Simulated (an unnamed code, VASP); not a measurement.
## ZrS2: VASP beside the unnamed code

```xyz
12
Lattice="1.8177 -3.1484 0.0000 0.0000 0.0000 -5.7221 10.9065 6.2969 -2.8610" Properties=species:S:1:pos:R:3 pbc="T T T"
Zr    2.2722   -0.7871    0.0000
Zr    4.0899    2.3613    0.0000
Zr    7.7254    2.3613    0.0000
Zr    9.5432    5.5098    0.0000
S    11.3609    4.4603   -4.2617
S     2.2722    1.3118   -4.2617
S     5.9077    1.3118   -4.2617
S     7.7254    4.4603   -4.2617
S     2.2722   -2.8861   -1.4604
S     4.0899    0.2624   -1.4604
S     5.9077    3.4108   -1.4604
S     9.5432    3.4108   -1.4604
```

Alike in both runs: task single point; functional PBE; dispersion D3(BJ); k mesh 7 × 5 × 2; occupations gaussian, width 0.05 eV; no spin polarisation.

|  | VASP | unnamed code |
| --- | --- | --- |
| version | VASP 6.6.1 | unnamed code |
| potentials or method | VASP PAW PBE potentials, release 64 (Zr_sv, S), cutoff 520 eV | scalar-relativistic, plane waves, PAW |
| valence electrons in the cell | 96 | 96 |

|  | VASP | unnamed code | unnamed code less VASP |
| --- | --- | --- | --- |
| gap on the k mesh at the Fermi level (eV) | none | none | - |
| pressure (GPa) | 2.5 | 2.6 | +0.08 |
| traceless stress, the component that is largest in VASP (GPa) | -3.80 | -3.82 | -0.019 |
| rms of the force components (eV/Å) | 0.852 | 0.861 | +0.0086 |

Atom by atom the forces differ by 0.012 eV/Å (rms over components). A gap of «none» marks a metal or a gap that the smearing closes.

How long it took:

- unnamed code: 13 s of wall time on 2 threads of an Arm Neoverse V2, started by `dft run input.yaml --threads 2 --pin off --max-ram 4096MiB --backend cpu --events-out ev --progress --plain --runs-dir out`.

Each time is that of a single run on a shared host, so it is rough. A time includes anything else that the run computed. The unnamed code was a development build.
